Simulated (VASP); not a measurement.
Set up this calculation in VASP 6.6.1, as the native input.

```yaml
Task: single point
Functional: PBEsol
Potentials_or_basis: VASP PAW PBE potentials, release 64 (Si, O)
Cutoff: 600 eV
k_mesh: 6 × 6 × 4
Occupations: gaussian, width 0.05 eV
Spin: no spin polarisation
Dipole_correction: no
Further_INCAR_settings: ALGO = Normal; EDIFF = 1e-06; NBANDS = 34
```

The structure of SiO2 lies in POSCAR:

```
SiO2
1.0
    5.0797170108      0.0000000000      0.0000000000
   -2.5398585054      4.3991639754      0.0000000000
    0.0000000000      0.0000000000      5.5590141059
Si O
3 6
Direct
    0.4977732575      0.0000000000      0.0000000000
    0.5022267425      0.5022267425      0.3333333333
    0.0000000000      0.4977732575      0.6666666667
    0.4154623971      0.2124998209      0.1627689287
    0.2124998209      0.4154623971      0.5038977380
    0.7875001791      0.2029625761      0.8294355953
    0.5845376029      0.7970374239      0.1705644047
    0.7970374239      0.5845376029      0.4961022620
    0.2029625761      0.7875001791      0.8372310713
```

This cell differs from its parent crystal: mode 1 (-64.3 1/cm) frozen in, largest displacement +0.033 Å.

The input as run:

INCAR

```
ALGO     = Normal         # electronic algorithm
EDIFF    = 1E-6           # SCF threshold, eV
ENCUT    = 600            # plane-wave cutoff, eV
GGA      = PS             # functional
GGA_COMPAT= F            
ISIF     = 2              # what is computed and relaxed
ISMEAR   = 0              # smearing method
LASPH    = T              # aspherical terms in the spheres
LCHARG   = F              # write CHGCAR
LREAL    = F              # projectors in reciprocal space
LWAVE    = F              # write WAVECAR
NBANDS   = 34             # bands
NELM     = 120            # most SCF steps
PREC     = Accurate       # precision mode
SIGMA    = 0.05           # smearing width, eV
```

KPOINTS

```
k-points
0
Gamma
  6 6 4
```

Potentials or basis: VASP PAW PBE potentials, release 64 (Si, O).

Command:

```console
$ cat potpaw_PBE.64/Si/POTCAR potpaw_PBE.64/O/POTCAR > POTCAR
$ mpirun -np 1 vasp_std > vasp.out
```

It gave:

The pressure is 0.2 GPa. The largest force is 0.008 eV/Å and the band gap on the k mesh is 5.55 eV, indirect (least direct gap 5.74 eV).

Caveat: the cell differs from its parent crystal (mode 1 (-64.3 1/cm) frozen in, largest displacement +0.033 Å); the PAW data sets were made with another functional, which shifts forces and pressure a little.

Wall time 2.5 min on 1 thread of Intel Xeon 6975P-C, on a shared host, peak memory 0.32 GiB.
